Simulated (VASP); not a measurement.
# Mn2Se (I4/mmm) in VASP: single point with PBE

Aim: the single point of Mn2Se with PBE.

Program: VASP 6.6.1. These are calculated values, not measurements. Logs are shortened: lines on timing, memory, paths and dates and some standing lists are left out, and cuts for length are marked.

### 1 The cell of the first run

It takes space group I4/mmm (No. 139, tetragonal). Conventional cell: a = 3.341 Å, b = 3.341 Å, c = 6.915 Å, α = 90.00°, β = 90.00°, γ = 90.00°. Within 3.0 Å of Mn (site symmetry 4mm) lie 5 Mn at 2.27 to 2.64 Å and 5 Se at 2.32 to 2.62 Å. Within 3.1 Å of Se (site symmetry 4/mmm) lie 10 Mn at 2.32 to 2.62 Å.

### 2 Single point, PBE

INCAR

```
SYSTEM = Mn2Se
ALGO     = Normal         ! electronic algorithm
EDIFF    = 1E-7           ! SCF threshold, eV
ENCUT    = 520            ! plane-wave cutoff, eV
GGA      = PE             ! functional
ISIF     = 2              ! what is computed and relaxed
ISMEAR   = 0              ! smearing method
LASPH    = .True.         ! aspherical terms in the spheres
LCHARG   = .False.        ! write CHGCAR
LREAL    = .False.        ! projectors in reciprocal space
LWAVE    = .False.        ! write WAVECAR
NBANDS   = 23             ! bands
NELM     = 80             ! most SCF steps
PREC     = Accurate       ! precision mode
SIGMA    = 0.1            ! smearing width, eV
```

KPOINTS

```
k-points
0
Gamma
  20 20 20
  0 0 0
```

POSCAR

```
Mn2Se
1.0
   -1.6702859234      1.6702859234      3.4572832831
    1.6702859234     -1.6702859234      3.4572832831
    1.6702859234      1.6702859234     -3.4572832831
Mn Se
2 1
Direct
    0.6640443061      0.6640443061      0.0000000000
    0.3359556939      0.3359556939      0.0000000000
    0.0000000000      0.0000000000      0.0000000000
```

Potentials or basis: VASP PAW PBE potentials, release 64 (Mn_pv, Se).

On the command line:

```sh
$ cat potpaw_PBE.64/Mn_pv/POTCAR potpaw_PBE.64/Se/POTCAR > POTCAR
$ mpirun -np 1 vasp_std > vasp.out
```

OUTCAR:

```text
SYSTEM = Mn2Se
   EDIFF = 1E-7
   ENCUT = 520
   GGA = PE
   ISIF = 2
   ISMEAR = 0
   LASPH = .True.
   LREAL = .False.
   NELM = 80
   PREC = Accurate

 ion  position               nearest neighbor table
   1  0.664  0.664  0.000-   2 2.27   3 2.32   3 2.62   3 2.62   3 2.62   3 2.62   2 2.64   2 2.64
                             2 2.64   2 2.64
   2  0.336  0.336  0.000-   1 2.27   3 2.32   3 2.62   3 2.62   3 2.62   3 2.62   1 2.64   1 2.64
                             1 2.64   1 2.64
   3  0.000  0.000  0.000-   1 2.32   2 2.32   1 2.62   2 2.62   1 2.62   1 2.62   1 2.62   2 2.62
                             2 2.62   2 2.62

  LATTYP: Found a body centered tetragonal cell.
 ALAT       =     3.3405718468
 C/A-ratio  =     2.0698751242

  Lattice vectors:

 A1 = (  -1.6702859234,   1.6702859234,   3.4572832831)
 A2 = (   1.6702859234,  -1.6702859234,   3.4572832831)
 A3 = (   1.6702859234,   1.6702859234,  -3.4572832831)

Analysis of symmetry for initial positions (statically):
=====================================================================
 Subroutine PRICEL returns:
 Original cell was already a primitive cell.

 Routine SETGRP: Setting up the symmetry group for a
 body centered tetragonal supercell.

 Subroutine GETGRP returns: Found 16 space group operations
 (whereof 16 operations were pure point group operations)
 out of a pool of 16 trial point group operations.

The static configuration has the point symmetry D_4h.

Analysis of symmetry for dynamics (positions and initial velocities):
=====================================================================
 Subroutine PRICEL returns:
 Original cell was already a primitive cell.

 Routine SETGRP: Setting up the symmetry group for a
 body centered tetragonal supercell.

 Subroutine GETGRP returns: Found 16 space group operations
 (whereof 16 operations were pure point group operations)
 out of a pool of 16 trial point group operations.

The dynamic configuration has the point symmetry D_4h.

 Subroutine INISYM returns: Found 16 space group operations
 (whereof 16 operations are pure point group operations),
 and found     1 'primitive' translations

----------------------------------------------------------------------------------------

                                     Primitive cell

  volume of cell :      38.5813

  direct lattice vectors                    reciprocal lattice vectors
    -1.670285923  1.670285923  3.457283283     0.000000000  0.299349945  0.144622225
     1.670285923 -1.670285923  3.457283283     0.299349945  0.000000000  0.144622225
     1.670285923  1.670285923 -3.457283283     0.299349945  0.299349945  0.000000000

  length of vectors
     4.187184953  4.187184953  4.187184953     0.332454475  0.332454475  0.423344753

  position of ions in fractional coordinates (direct lattice)
     0.664044306  0.664044306  0.000000000
     0.335955694  0.335955694  0.000000000
     0.000000000  0.000000000  0.000000000

  ion indices of the primitive-cell ions
   primitive index   ion index
                 1           1
                 2           2
                 3           3

----------------------------------------------------------------------------------------

 KPOINTS: k-points

Automatic generation of k-mesh.
 Grid dimensions read from file:
 generate k-points for:   20   20   20

 Generating k-lattice:

  Cartesian coordinates                     Fractional coordinates (reciprocal lattice)
     0.000000000  0.014967497  0.007231111     0.050000000 -0.000000000  0.000000000
     0.014967497  0.000000000  0.007231111    -0.000000000  0.050000000  0.000000000
     0.014967497  0.014967497  0.000000000     0.000000000  0.000000000  0.050000000

  Length of vectors
     0.016622724  0.016622724  0.021167238

  Shift w.r.t. Gamma in fractional coordinates (k-lattice)
     0.000000000  0.000000000  0.000000000

 Subroutine IBZKPT returns following result:
 ===========================================

 Found    641 irreducible k-points:

 Following reciprocal coordinates:
            Coordinates               Weight
  0.000000  0.000000  0.000000      1.000000
  0.050000  0.000000 -0.000000      8.000000
  0.100000  0.000000  0.000000      8.000000
  0.150000  0.000000 -0.000000      8.000000
  0.200000  0.000000  0.000000      8.000000
  0.250000  0.000000 -0.000000      8.000000
[... 16 lines left out ...]
 -0.400000  0.050000  0.000000     16.000000
 -0.350000  0.050000  0.000000     16.000000
 [... further k-points ...]
   k-points           NKPTS =    641   k-points in BZ     NKDIM =    641   number of bands    NBANDS=     23
   number of dos      NEDOS =    301   number of ions     NIONS =      3
   total plane-waves  NPLWV =  32768
   dimension x,y,z NGX =    32 NGY =   32 NGZ =   32
   dimension x,y,z NGXF=    64 NGYF=   64 NGZF=   64
   ions per type =               2   1
   NGX,Y,Z   is equivalent  to a cutoff of  12.71, 12.71, 12.71 a.u.
   NGXF,Y,Z  is equivalent  to a cutoff of  25.41, 25.41, 25.41 a.u.
 SYSTEM =  Mn2Se
   PREC   = accura    normal or accurate (medium, high low for compatibility)
   ISTART =      0    job   : 0-new  1-cont  2-samecut
   ICHARG =      2    charge: 1-file 2-atom 10-const
   ISPIN  =      1    spin polarized calculation?
   LNONCOLLINEAR =      F non collinear calculations
   LSORBIT =      F    spin-orbit coupling
   LASPH  =      T    aspherical Exc in radial PAW
   ENCUT  =  520.0 eV  38.22 Ry    6.18 a.u.   7.79  7.79  7.79*2*pi/ulx,y,z
   NELM   =     80;   NELMIN=  2; NELMDL= -5     # of ELM steps
   EDIFF  = 0.1E-06   stopping-criterion for ELM
   LREAL  =      F    real-space projection
   EDIFFG = 0.1E-05   stopping-criterion for IOM
   NSW    =      0    number of steps for IOM
   IBRION =     -1    ionic relax: 0-MD 1-quasi-New 2-CG
   NFREE  =      0    steps in history (QN), initial steepest desc. (CG)
   ISIF   =      2    stress and relaxation
   ISYM   =      2    0-nonsym 1-usesym 2-fastsym
   POTIM  = 0.5000    time-step for ionic-motion
   TEBEG  =    0.0;   TEEND  =   0.0 temperature during run
   PSTRESS=    0.0 pullay stress
   NELECT =      32.0000    total number of electrons
   NUPDOWN=      -1.0000    fix difference up-down
   EMIN   =  10.00;   EMAX   =-10.00  energy-range for DOS
   EFERMI =   0.00;   METHOD = LEGACY
   ISMEAR =     0;   SIGMA  =   0.10  broadening in eV -4-tet -1-fermi 0-gaus
   EFERMI_NEDOS =   21; number of points for ismear=-14 and -15
   IALGO  =     38    algorithm
   IMIX   =      4    mixing-type and parameters
     AMIX     =   0.40;   BMIX     =  1.00
     AMIX_MAG =   1.60;   BMIX_MAG =  1.00
  volume/ion in A,a.u.               =      12.86        86.79
  Fermi-wavevector in a.u.,A,eV,Ry     =   1.538152  2.906686 32.190187  2.365912
  Thomas-Fermi vector in A             =   2.644561
   LORBIT       =      0    0 simple, 1 ext, 2 COOP (PROOUT), +10 PAW based schemes
   GGA     = PE    functional components
   LHFCALC =     F    Hartree Fock is set to
   AEXX    =    0.0000 exact exchange contribution
   IVDW    =     0    specifies the selected vdW correction
   LEPSILON=     F    determine dielectric tensor
   LRPA    =     F    only Hartree local field effects (RPA)
 non-spin polarized calculation
 Gauss-broadening in eV      SIGMA  =   0.10
  energy-cutoff  :      520.00
  volume of cell :       38.58
 maximum number of plane-waves:      1052
   NGX = 15   NGY = 15   NGZ = 15

 number of electron      31.9999983 magnetization

 Free energy of the ion-electron system (eV)
  ---------------------------------------------------
  ext. energy  EPLUGINS =         0.00000000
  ---------------------------------------------------
  free energy    TOTEN  =       -20.12801355 eV

  energy without entropy =      -20.09152894  energy(sigma->0) =      -20.10977124

 E-fermi :   9.9310     XC(G=0): -12.8250

 val. band max:        9.9309889733   @ k =  -0.2000   0.1000   0.0000
 cond. band min:       9.9314926901   @ k =  -0.4000   0.1500   0.0500
 fundamental gap:      0.0005037169
 Fermi energy:         9.9310335904

 k-point     1 :       0.0000    0.0000    0.0000
  band No.  band energies     occupation
      1     -38.4209      2.00000
      2     -37.9978      2.00000
      3     -37.9978      2.00000
      4     -37.9245      2.00000
      5     -37.9035      2.00000
      6     -37.9035      2.00000
[... 15 lines left out ...]
     22      14.0953      0.00000
     23      16.9955      0.00000

 k-point     2 :       0.0500    0.0000   -0.0000
  band No.  band energies     occupation
      1     -38.4206      2.00000
      2     -37.9994      2.00000
      3     -37.9974      2.00000
      4     -37.9235      2.00000
      5     -37.9042      2.00000
      6     -37.9039      2.00000
[... 15 lines left out ...]
     22      14.4187      0.00000
     23      17.0514      0.00000

 k-point     3 :       0.1000    0.0000    0.0000
  band No.  band energies     occupation
      1     -38.4196      2.00000
      2     -38.0040      2.00000
      3     -37.9961      2.00000
      4     -37.9207      2.00000
      5     -37.9060      2.00000
      6     -37.9049      2.00000
[... 15 lines left out ...]
     22      15.0096      0.00000
     23      16.8974      0.00000
[... 495 lines left out ...]
 k-point    23 :      -0.4000    0.0500    0.0000
  band No.  band energies     occupation
      1     -38.4094      2.00000
      2     -38.0423      2.00000
      3     -37.9796      2.00000
      4     -37.9326      2.00000
      5     -37.9203      2.00000
      6     -37.8953      2.00000
[... 15 lines left out ...]
     22      16.5577      0.00000
     23      17.6293      0.00000

 k-point    24 :      -0.3500    0.0500    0.0000
  band No.  band energies     occupation
      1     -38.4112      2.00000
      2     -38.0365      2.00000
      3     -37.9807      2.00000
      4     -37.9328      2.00000
      5     -37.9170      2.00000
      6     -37.8974      2.00000
[... 15 lines left out ...]
     22      16.3496      0.00000
     23      17.3783      0.00000

 [... further k-points ...]

------------------------ aborting loop because EDIFF is reached ----------------------------------------

  FORCE on cell =-STRESS in cart. coord.  units (eV):
  Direction    XX          YY          ZZ          XY          YZ          ZX
  --------------------------------------------------------------------------------------
  -------------------------------------------------------------------------------------
  Total        0.0260263      0.0260263      0.1341738      0.0000000      0.0000000      0.0000000
  in kB        1.0808043      1.0808043      5.5718796      0.0000000      0.0000000      0.0000000
  external PRESSURE =       2.5778294 kB  Pullay stress =       0.0000000 kB

 VOLUME and BASIS-vectors are now :
 -----------------------------------------------------------------------------
  energy-cutoff  :      520.00
  volume of cell :       38.58
      direct lattice vectors                 reciprocal lattice vectors
    -1.670285923  1.670285923  3.457283283     0.000000000  0.299349945  0.144622225
     1.670285923 -1.670285923  3.457283283     0.299349945  0.000000000  0.144622225
     1.670285923  1.670285923 -3.457283283     0.299349945  0.299349945  0.000000000

 POSITION                                       TOTAL-FORCE (eV/Angst)
 -----------------------------------------------------------------------------------
      0.00000      0.00000      4.59158         0.000000      0.000000      0.007857
      0.00000      0.00000      2.32299        -0.000000     -0.000000     -0.007857
      0.00000      0.00000      0.00000         0.000000      0.000000      0.000000
 -----------------------------------------------------------------------------------
    total drift:                                0.000000     -0.000000      0.000000

  FREE ENERGIE OF THE ION-ELECTRON SYSTEM (eV)
  ---------------------------------------------------
  free  energy   TOTEN  =       -20.1280135515 eV

  energy  without entropy=      -20.0915289368  energy(sigma->0) =      -20.10977124
```

Run time: 4.9 min. Hardware: 1 thread of Intel Xeon Platinum 8488C (Sapphire Rapids), shared host; peak memory 0.59 GiB.

Results:

* Free energy: -20.1280 eV
* Pressure: 0.3 GPa
* Largest force: 0.008 eV/Å
* Band gap on the k mesh: zero (bands 16 and 17 overlap by 0.57 eV)

Forces on the atoms (eV/Å):
```
Mn   0.000  0.000  0.008
Mn   0.000  0.000 -0.008
Se   0.000  0.000  0.000
```

Caveat: the run has no spin polarisation. Spin polarisation is off, so any magnetic state and its effect on volume and gap are missing.
